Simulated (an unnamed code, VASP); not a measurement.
# MgSe: VASP beside the unnamed code

File INCAR:

```
SYSTEM = MgSe
PREC     = Accurate       ! precision mode
ENCUT    = 600            ! plane-wave cutoff, eV
EDIFF    = 1E-6           ! SCF threshold, eV
ISMEAR   = -1             ! smearing method
SIGMA    = 0.05           ! smearing width, eV
LREAL    = .False.        ! projectors in reciprocal space
LASPH    = .True.         ! aspherical terms in the spheres
NELM     = 120            ! most SCF steps
ALGO     = Normal         ! electronic algorithm
ISIF     = 2              ! what is computed and relaxed
LWAVE    = .False.        ! write WAVECAR
LCHARG   = .False.        ! write CHGCAR
GGA      = PS             ! functional
NBANDS   = 11             ! bands
GGA_COMPAT= .False.
```

KPOINTS

```
regular mesh
0
Gamma
  8 8 8
  0 0 0
```

The input POSCAR:

```
MgSe
1.0
    0.0000000000      2.7613659551      2.7613659551
    2.7613659551      0.0000000000      2.7613659551
    2.7613659551      2.7613659551      0.0000000000
Se Mg
1 1
Direct
    0.5000000000      0.5000000000      0.5000000000
    0.0000000000      0.0000000000      0.0000000000
```

Contents of input.yaml:

```yaml
crystal:
  lattice:
    - [0.0, 2.7613659551, 2.7613659551]
    - [2.7613659551, 0.0, 2.7613659551]
    - [2.7613659551, 2.7613659551, 0.0]
  atoms:
    - { symbol: Se, position: [0.5, 0.5, 0.5] }
    - { symbol: Mg, position: [0.0, 0.0, 0.0] }
hamiltonian:
  xc: pbesol
  pseudopotentials: { kind: paw }
kpoints:
  mp_grid: { grid: [8, 8, 8] }
scf:
  occupations: { method: fermi_dirac, width: 0.05 }
output:
  forces: true
  stress: true
  eigenvalues: true
  write_density: true
  write_potential: true
  elf: true
  volumetric_format: npy
```

Alike in both runs: task single point; functional PBEsol; k mesh 8 × 8 × 8; occupations fermi-dirac, width 0.05 eV; no spin polarisation.

|  | VASP | unnamed code |
| --- | --- | --- |
| version | VASP 6.6.1 | unnamed code |
| potentials or method | VASP PAW PBE potentials, release 64 (Se, Mg) | unnamed-code PAW |
| plane-wave cutoff (eV) | 600 | 420 |
| valence electrons in the cell | 8 | 26 |

|  | VASP | unnamed code | unnamed code less VASP |
| --- | --- | --- | --- |
| gap on the k mesh at the Fermi level (eV) | 1.70 | 1.71 | +0.014 |
| least direct gap on the mesh (eV) | 2.25 | 2.25 | +0.001 |
| pressure (GPa) | -2.5 | -2.4 | +0.07 |

VASP's potentials were made for PBE, not for PBEsol. The functional is the same, so the differences come from potentials, cutoffs and numerics. VASP's potentials hold 8 valence electrons a cell and the unnamed code's 26, so a difference there can come from the potentials and not from the codes.

Cost of the runs:

|  | VASP | unnamed code |
| --- | --- | --- |
| wall time | not given | 0.37 s |
| run on | 1 core | 2 threads |
| processor | Intel Xeon 8259CL | AMD EPYC 9R45 (Zen 5) |
| launch command | `mpirun -np 1 vasp_std > vasp.out` | `dft run input.yaml --threads 2 --pin off --max-ram 5632MiB --backend cpu --events-out ev --progress --plain --runs-dir out` |

Each run was timed once on a host shared with other jobs, which can slow it. A run may also have computed things that aren't shown. The unnamed code was a development build. These times show the scale of the cost.
